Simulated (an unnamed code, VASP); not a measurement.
One calculation of Al2Ga3P5, two programs

```
Al Ga P
1.0
     0.06259   -3.81052    0.01492
     4.00984   -0.06259   -0.01179
    -2.07790    1.88383   13.76394
Al Ga P
2 3 5
Direct
  0.80276 0.78900 0.59874
  0.19705 0.17763 0.40300
  0.58711 0.59583 0.19485
  0.99485 0.99554 0.00141
  0.40361 0.42754 0.80376
  0.94479 0.43682 0.89511
  0.35641 0.84055 0.70422
  0.73510 0.26379 0.49870
  0.16091 0.67179 0.29452
  0.56739 0.05151 0.10569
```

Change from the starting cell: cell x1, atoms moved at random (sigma 0.05 Å) and cell strained at random (1.5 %), then relaxed without symmetry.

Alike in both runs: task relaxation of cell and atoms; functional PBE; k mesh 4 × 4 × 4; occupations gaussian, width 0.1 eV; no spin polarisation.

```csv
,VASP,unnamed code
version,VASP 6.6.1,unnamed code
potentials or method,"VASP PAW PBE potentials, release 64 (Al, Ga_d, P)","scalar-relativistic, plane waves, PAW"
plane-wave cutoff (eV),500,420
valence electrons in the cell,70,70
```

```csv
,VASP,unnamed code,unnamed code less VASP
"gap on the k mesh at the Fermi level, each at its own relaxed structure (eV)",1.48,1.49,+0.009
relaxed volume (Å³/atom),20.89,20.91,+0.025
relaxed length of the cell vector where the two differ most in proportion (Å),13.925,13.937,+0.0114
```

Time and hardware:

- unnamed code: 88 s of wall time on 4 threads of an Intel Xeon at 2.5 GHz (Skylake/Cascade Lake), started by `dft run input.yaml --threads 4 --pin off --max-ram 8192MiB --backend cpu --events-out ev --progress --plain --runs-dir out`.

Each run was timed once on a shared host, so it is rough. The unnamed code's time covers its whole relaxation, of 5 steps. The unnamed code was a development build. These times show the scale of the cost.
